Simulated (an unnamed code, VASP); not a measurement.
**NaFeN in VASP and in the unnamed code**

File POSCAR:

```
NaFeN
1.0
    2.9738495534      0.0000000000      0.0000000000
   -1.4869247767      2.5754292603      0.0000000000
    0.0000000000      0.0000000000      9.7327210720
Na Fe N
2 2 2
Direct
    0.6666666667      0.3333333333      0.7608134567
    0.3333333333      0.6666666667      0.2608134567
    0.0000000000      0.0000000000      0.5182365476
    0.0000000000      0.0000000000      0.0182365476
    0.3333333333      0.6666666667      0.5655899957
    0.6666666667      0.3333333333      0.0655899957
```

The input INCAR.step1:

```
PREC = Accurate
ENCUT = 520
ISMEAR = 0
SIGMA = 0.01
LREAL = F
LASPH = T
NELM = 80
NBANDS = 29
GGA = PE
ALGO = Normal
EDIFF = 1E-4
LWAVE = T
LCHARG = F
```

File INCAR.step2:

```
PREC = Accurate
ENCUT = 520
EDIFF = 1E-7
ISMEAR = 0
SIGMA = 0.01
LREAL = F
LASPH = T
NELM = 80
ALGO = Normal
ISIF = 2
LWAVE = F
LCHARG = F
METAGGA = R2SCAN
LMIXTAU = T
NBANDS = 29
ISTART = 1
```

File KPOINTS:

```
Automatic mesh
0
Gamma
  12 12 4
```

Input for the unnamed code:

```yaml
crystal:
  lattice:
    - [2.9738495534, 0.0, 0.0]
    - [-1.4869247767, 2.5754292603, 0.0]
    - [0.0, 0.0, 9.732721072]
  atoms:
    - { symbol: Na, position: [0.6666666667, 0.3333333333, 0.7608134567] }
    - { symbol: Na, position: [0.3333333333, 0.6666666667, 0.2608134567] }
    - { symbol: Fe, position: [0.0, 0.0, 0.5182365476] }
    - { symbol: Fe, position: [0.0, 0.0, 0.0182365476] }
    - { symbol: "N", position: [0.3333333333, 0.6666666667, 0.5655899957] }
    - { symbol: "N", position: [0.6666666667, 0.3333333333, 0.0655899957] }
kpoints:
  mp_grid: { grid: [12, 12, 4] }
  band_path:
    path:
      - [0.0, 0.0, 0.0]
      - [0.5, 0.0, 0.0]
      - [0.3333333333, 0.3333333333, 0.0]
      - [0.0, 0.0, 0.5]
      - [0.5, 0.0, 0.5]
      - [0.3333333333, 0.3333333333, 0.5]
      - [0.171875, 0.174479, 0.0]
    npoints: 1
hamiltonian:
  xc: r2scan
scf:
  occupations: { method: fixed }
  n_extra_bands: 5
output:
  forces: true
  stress: true
  eigenvalues: true
  write_density: true
  write_potential: true
  elf: true
  volumetric_format: npy
```

Alike in both runs: task single point; functional r2SCAN; k mesh 12 × 12 × 4; no spin polarisation.

```csv
,VASP,unnamed code
version,VASP 6.6.1,unnamed code
potentials or method,"VASP PAW PBE potentials, release 64 (Na_pv, Fe, N)","plane waves, PAW"
plane-wave cutoff (eV),520,500
occupations,"gaussian, width 0.01 eV",fixed
valence electrons in the cell,40,60
```

The unnamed code gave:

- gap on the k mesh at the Fermi level (eV): 0.55
- pressure (GPa): 0.0
- traceless stress, the component that is largest in VASP (GPa): 0.00
- rms of the force components (eV/Å): 0.000

Problem. Estimate VASP's values.

Solution. gap on the k mesh at the Fermi level (eV): 0.53; pressure (GPa): 1.3; traceless stress, the component that is largest in VASP (GPa): -1.46; rms of the force components (eV/Å): 0.082.

VASP's potentials were made for PBE, not for r2SCAN. Atom by atom the forces differ by 0.082 eV/Å (rms over components). VASP's potentials hold 40 valence electrons a cell and the unnamed code's 60, so a difference there can come from the potentials and not from the codes.

Cost of the runs:

|  | VASP | unnamed code |
| --- | --- | --- |
| wall time | not given | 12 s |
| run on | 1 core | 4 threads |
| processor | AMD EPYC 9R45 (Zen 5) | Arm Neoverse V1 |
| launch command | `mpirun -np 1 vasp_std > vasp.out` | `dft run input.yaml --threads 4 --pin off --max-ram 4608MiB --backend cpu --events-out ev --progress --plain --runs-dir out` |

Each time is that of a single run on a host shared with other jobs, which can slow it. A time includes anything else that the run computed. The unnamed code was a development build.
